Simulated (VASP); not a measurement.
KBr:

```
Br K
1.0
     0.00000    3.30000    3.30000
     3.30000    0.00000    3.30000
     3.30000    3.30000    0.00000
Br K
1 1
Direct
  0.50000 0.50000 0.50000
  0.00000 0.00000 0.00000
```

- Program: VASP 6.6.1
- Task: relaxation of cell and atoms
- Functional: RPBE
- Dispersion: D3(BJ)
- Potentials or basis: VASP PAW PBE potentials, release 64 (Br, K_sv)
- Cutoff: 600 eV
- k mesh: 7 × 7 × 7
- Occupations: fermi-dirac, width 0.05 eV
- Spin: no spin polarisation

At the start: pressure -4.7 GPa; volume 35.94 Å³/atom.

Where does the relaxation end?

Over 17 steps the energy falls by 164.8 meV/atom and the volume is 27.40 Å³/atom (-23.8 %); space group Fm-3m (No. 225, to 0.1 Å) before and after.

The path:
| step | energy change (eV) | largest force (eV/Å) | pressure (GPa) | volume (Å³) |
| --- | --- | --- | --- | --- |
| 1 | 0.0000 | 0.0000 | -4.65 | 71.87 |
| 2 | -0.2579 | 0.0000 | -2.98 | 61.56 |
| 3 | -0.3280 | 0.0000 | -0.54 | 55.63 |
| 4 | -0.3295 | 0.0000 | 0.12 | 54.53 |
| 5 | -0.3295 | 0.0000 | -0.08 | 54.84 |
| 6 | -0.3295 | 0.0000 | -0.08 | 54.84 |
| 7 | -0.3295 | 0.0000 | -0.10 | 54.84 |
| 8 | -0.3295 | 0.0000 | -0.07 | 54.84 |
| 9 | -0.3295 | 0.0000 | -0.07 | 54.84 |
| 10 | -0.3295 | 0.0000 | -0.07 | 54.84 |
| 11 | -0.3295 | 0.0000 | -0.07 | 54.84 |
| 12 | -0.3295 | 0.0000 | -0.07 | 54.83 |
| 13 | -0.3295 | 0.0000 | -0.08 | 54.83 |
| 14 | -0.3295 | 0.0000 | -0.08 | 54.83 |
| 15 | -0.3295 | 0.0000 | -0.09 | 54.83 |
| 16 | -0.3295 | 0.0000 | -0.06 | 54.82 |
| 17 | -0.3296 | 0.0000 | -0.06 | 54.80 |

Final structure:
```
Br K
1.0
     0.00000    3.01466    3.01466
     3.01466    0.00000    3.01466
     3.01466    3.01466    0.00000
Br K
1 1
Direct
  0.50000 0.50000 0.50000
  0.00000 0.00000 0.00000
```

Caveat: the volume moved by over 15 % at a fixed basis, so the end points are rough; the dispersion term is far too large for a dense solid, which distorts pressure and volume; the PAW data sets were made with another functional, which shifts forces and pressure a little.

The RPBE+D3(BJ) cell relaxation behind this (2 atoms in its input) took 81 s of wall time on one MPI rank of Intel Xeon 6975P-C (Granite Rapids). Command: `mpirun -np 1 vasp_std > vasp.out`. The host was shared with other jobs, which can slow a run.
